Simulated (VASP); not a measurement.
Input of a VASP 6.6.1 run:

INCAR

```
ALGO = Normal
EDIFF = 1E-8
ENCUT = 520
GGA = PS
GGA_COMPAT = F
ISIF = 2
ISMEAR = 0
LASPH = T
LCHARG = F
LEFG = T
LREAL = F
LWAVE = F
NBANDS = 16
NELM = 120
PREC = Accurate
SIGMA = 0.01
```

Contents of KPOINTS:

```
k-points
0
Gamma
  12 12 6
```

POSCAR

```
Mg3Sb2
1.0
    4.5503361970      0.0000000000      0.0000000000
   -2.2751680985      3.9407067424      0.0000000000
    0.0000000000      0.0000000000      7.1819798393
Mg Sb
3 2
Direct
    0.3333333333      0.6666666667      0.6325503344
    0.6666666667      0.3333333333      0.3674496656
    0.0000000000      0.0000000000      0.0000000000
    0.3333333333      0.6666666667      0.2241893187
    0.6666666667      0.3333333333      0.7758106813
```

Potentials or basis: VASP PAW PBE potentials, release 64 (Mg, Sb).

Command:

```console
$ cat potpaw_PBE.64/Mg/POTCAR potpaw_PBE.64/Sb/POTCAR > POTCAR
$ mpirun -np 1 vasp_std > vasp.out
```

Question: What does it give for the pressure?

Answer: 0.1 GPa.

Question: Predict the largest force.

Answer: 0.020 eV/Å.

Question: Estimate the band gap on the k mesh.

Answer: 0.09 eV (least direct gap 1.10 eV).

Forces on the atoms (eV/Å):
```
Mg   0.000  0.000 -0.004
Mg   0.000  0.000  0.004
Mg   0.000  0.000  0.000
Sb   0.000  0.000 -0.020
Sb   0.000  0.000  0.020
```

Caveat: semilocal functionals underestimate gaps, and a narrow one can read as zero; without QUAD_EFG the Cq values of the log hold for a quadrupole moment of 1 mb, not for the nuclei; the PAW data sets were made with another functional, which shifts forces and pressure a little; spin-orbit coupling is left out, which moves the levels of the heavy elements. A k mesh can miss the band edges.

Time and hardware: the VASP run behind this (5 atoms in its input) took 3.7 min on one MPI rank of virtual AMD Turin. The host was shared with other jobs, which can slow a run.
